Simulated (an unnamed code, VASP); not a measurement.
One calculation of MoS2, two programs

File INCAR:

```
SYSTEM = MoS2
ALGO = Normal
EDIFF = 1E-6
ENCUT = 520
GGA = PE
ISIF = 2
ISMEAR = 0
IVDW = 12
LASPH = .TRUE.
LCHARG = .FALSE.
LREAL = .FALSE.
LWAVE = .FALSE.
NBANDS = 20
NELM = 60
PREC = Accurate
SIGMA = 0.05
```

Contents of KPOINTS:

```
k-points
0
G
  12 12 12
  0 0 0
```

The input POSCAR:

```
MoS2
1.0
    1.5291801475      0.8828725698      6.0864830105
   -1.5291801475      0.8828725698      6.0864830105
    0.0000000000     -1.7657451397      6.0864830105
Mo S
1 2
Direct
    0.0000172715      0.0000172715      0.0000172715
    0.7535591261      0.7535591261      0.7535591261
    0.5797236024      0.5797236024      0.5797236024
```

Input for the unnamed code:

```yaml
crystal:
  lattice:
    - [1.5291801475, 0.8828725698, 6.0864830105]
    - [-1.5291801475, 0.8828725698, 6.0864830105]
    - [0.0, -1.7657451397, 6.0864830105]
  atoms:
    - { symbol: Mo, position: [1.72715e-05, 1.72715e-05, 1.72715e-05] }
    - { symbol: S, position: [0.7535591261, 0.7535591261, 0.7535591261] }
    - { symbol: S, position: [0.5797236024, 0.5797236024, 0.5797236024] }
basis:
  ecutwfc: 420
kpoints:
  mp_grid: { grid: [12, 12, 12] }
hamiltonian:
  xc: pbe
  dispersion: d3bj
scf:
  occupations: { method: gaussian, width: 0.05 }
output:
  forces: true
  stress: true
  eigenvalues: true
```

Change from the starting cell: strain -0.030 along x and y, +0.015 along z, atoms carried along.

Alike in both runs: task single point; functional PBE; dispersion D3(BJ); k mesh 12 × 12 × 12; occupations gaussian, width 0.05 eV; no spin polarisation.

```csv
,VASP,unnamed code
version,VASP 6.6.1,unnamed code
potentials or method,"VASP PAW PBE potentials, release 64 (Mo_sv, S)","scalar-relativistic, plane waves, PAW"
plane-wave cutoff (eV),520,420
valence electrons in the cell,26,26
```

|  | VASP | unnamed code | unnamed code less VASP |
| --- | --- | --- | --- |
| gap on the k mesh at the Fermi level (eV) | 0.93 | 0.91 | -0.016 |
| least direct gap on the mesh (eV) | 2.13 | 2.13 | -0.005 |
| pressure (GPa) | 7.3 | 7.5 | +0.14 |
| traceless stress, the component that is largest in VASP (GPa) | -5.47 | -5.41 | +0.056 |
| rms of the force components (eV/Å) | 0.090 | 0.097 | +0.0077 |

Atom by atom the forces differ by 0.008 eV/Å (rms over components).

Run times:

- unnamed code: 17 s of wall time on 2 threads of an Intel Xeon at 2.5 GHz (Skylake/Cascade Lake), started by `dft run input.yaml --threads 2 --pin off --max-ram 5120MiB --backend cpu --events-out ev --progress --plain --runs-dir out`.

Each run was timed once on a shared host, so it is rough. A time includes anything else that the run computed. The unnamed code was a development build.
